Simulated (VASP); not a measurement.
A run of VASP 6.6.1 is set up as follows.

The input POSCAR:

```
Pb
1.0
    0.0000000000      2.5148596885      2.5148596885
    2.5148596885      0.0000000000      2.5148596885
    2.5148596885      2.5148596885      0.0000000000
Pb
1
Direct
    0.0000000000      0.0000000000      0.0000000000
```

File INCAR.step1:

```
SYSTEM = Pb
PREC = Accurate ; ENCUT = 550
ISMEAR = 0 ; SIGMA = 0.05
LREAL = .FALSE. ; LASPH = .TRUE.
NELM = 120 ; NBANDS = 13
GGA = PE ; ALGO = Normal
EDIFF = 1E-5 ; LWAVE = .TRUE.
LCHARG = .FALSE. ; GGA_COMPAT = .FALSE.
```

The input INCAR.step2:

```
SYSTEM = Pb
PREC = Accurate ; ENCUT = 550
EDIFF = 1E-6 ; ISMEAR = 0
SIGMA = 0.05 ; LREAL = .FALSE.
LASPH = .TRUE. ; NELM = 120
ALGO = Normal ; ISIF = 2
LWAVE = .FALSE. ; LCHARG = .FALSE.
METAGGA = R2SCAN ; LMIXTAU = .TRUE.
NBANDS = 13 ; ISTART = 1
GGA_COMPAT = .FALSE.
```

The input KPOINTS:

```
Automatic mesh
0
G
  14 14 14
  0 0 0
```

Potentials or basis: VASP PAW PBE potentials, release 64 (Pb_d).

Launch:

```bash
$ cat potpaw_PBE.64/Pb_d/POTCAR > POTCAR
$ cp INCAR.step1 INCAR
$ mpirun -np 1 vasp_std > vasp.out
$ cp INCAR.step2 INCAR
$ mpirun -np 1 vasp_std > vasp.out
```

(1) Predict the pressure.

(2) Predict the band gap on the k mesh.

## Answers

(1) -0.8 GPa.

(2) zero (bands 7 and 8 overlap by 8.83 eV).

Caveat: the PAW data sets were made with another functional, which shifts forces and pressure a little; spin-orbit coupling is left out, which moves the levels of the heavy elements.

The r2SCAN single point behind this took 2.2 min (wall time) on one MPI rank of Intel Xeon 8481C. The host was shared with other jobs, which can slow a run.
